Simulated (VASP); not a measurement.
PbS, 2 atoms in the cell. It takes space group Fm-3m (No. 225, cubic). Conventional cell: a = 5.861 Å, b = 5.861 Å, c = 5.861 Å, α = 90.00°, β = 90.00°, γ = 90.00°. Within 3.9 Å of Pb (site symmetry m-3m) lie 6 S at 2.93 Å. S (site symmetry m-3m) has 6 Pb at 2.93 Å within 3.9 Å. 

```yaml
Program: VASP 6.6.1
Task: single point
Functional: PBEsol
Dispersion: D4
Potentials_or_basis: VASP PAW PBE potentials, release 64 (Pb_d, S)
Cutoff: 520 eV
k_mesh: 8 × 8 × 8
Occupations: gaussian, width 0.01 eV
Spin: collinear spin
Starting_moments: "[0.5, 0.0] μB"
Dipole_correction: no
Further_INCAR_settings: ALGO = Normal; EDIFF = 1e-06; NBANDS = 21
```

Potentials or basis: VASP PAW PBE potentials, release 64 (Pb_d, S).

Run with:

```sh
$ cat potpaw_PBE.64/Pb_d/POTCAR potpaw_PBE.64/S/POTCAR > POTCAR
$ mpirun -np 1 vasp_std > vasp.out
```

Hardware: 1 thread of Intel(R) Xeon(R) 6975P-C (Granite Rapids), with other jobs on the host.

Q: How long does it take, and how much memory?

A: It took 22 s on 1 thread of Intel(R) Xeon(R) 6975P-C (Granite Rapids), on a shared host, peak memory 0.22 GiB. Counts: scf iterations 14, k points 29.
